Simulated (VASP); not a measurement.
## TiNbTe3: single point with PBE

Crystal: TiNbTe3.

```
Ti Nb Te
1.0
     6.68244    0.00000    0.00000
    -3.34122    5.78717    0.00000
     0.00000    0.00000    6.61369
Ti Nb Te
2 2 6
Direct
  0.00000 0.00000 0.50000
  0.00000 0.00000 0.00000
  0.66667 0.33333 0.00000
  0.33333 0.66667 0.00000
  0.00000 0.66165 0.73619
  0.66165 0.00000 0.73619
  0.66165 0.66165 0.26381
  0.33835 0.00000 0.26381
  0.33835 0.33835 0.73619
  0.00000 0.33835 0.26381
```

* Program: VASP 6.6.1
* Task: single point
* Functional: PBE
* Potentials or basis: VASP PAW PBE potentials, release 64 (Ti_sv, Nb_sv, Te)
* Cutoff: 500 eV
* k mesh: 3 × 3 × 3
* Occupations: gaussian, width 0.2 eV
* Spin: no spin polarisation
* Dipole correction: no
* Further INCAR settings: ALGO = Normal; EDIFF = 1e-06; NBANDS = 54

| Quantity | Value |
| --- | --- |
| Pressure | -0.5 GPa |
| Largest force | 0.020 eV/Å |
| Band gap on the k mesh | zero (filled and empty bands touch) |

Forces on the atoms (eV/Å):
```
Ti   0.000  0.000  0.000
Ti   0.000  0.000  0.000
Nb   0.000  0.000  0.000
Nb   0.000  0.000  0.000
Te   0.006 -0.010  0.016
Te  -0.011  0.000  0.016
Te  -0.006 -0.010 -0.016
Te   0.011  0.000 -0.016
Te   0.006  0.010  0.016
Te  -0.006  0.010 -0.016
```

Stress tensor (GPa, compression positive):
```
-0.50  0.00  0.00
 0.00 -0.50  0.00
 0.00  0.00 -0.35
```

Levels at points of the mesh, in eV from the Fermi level:
| k point | band 39 | band 40 | band 41 | band 42 | band 43 | band 44 | band 45 | band 46 | band 47 | band 48 |
| --- | --- | --- | --- | --- | --- | --- | --- | --- | --- | --- |
| (0.00, 0.00, 0.00) | -0.42 | -0.37 | -0.37 | 0.04 | 0.04 | 0.18 | 0.18 | 0.45 | 0.52 | 0.52 |

Run time: 3.5 min on 1 thread of Intel(R) Xeon(R) Processor (Emerald Rapids), with other jobs on the host, peak memory 0.38 GiB.

Caveat: the k points lie up to 0.36 Å⁻¹ apart; spin-orbit coupling is left out, which moves the levels of the heavy elements.
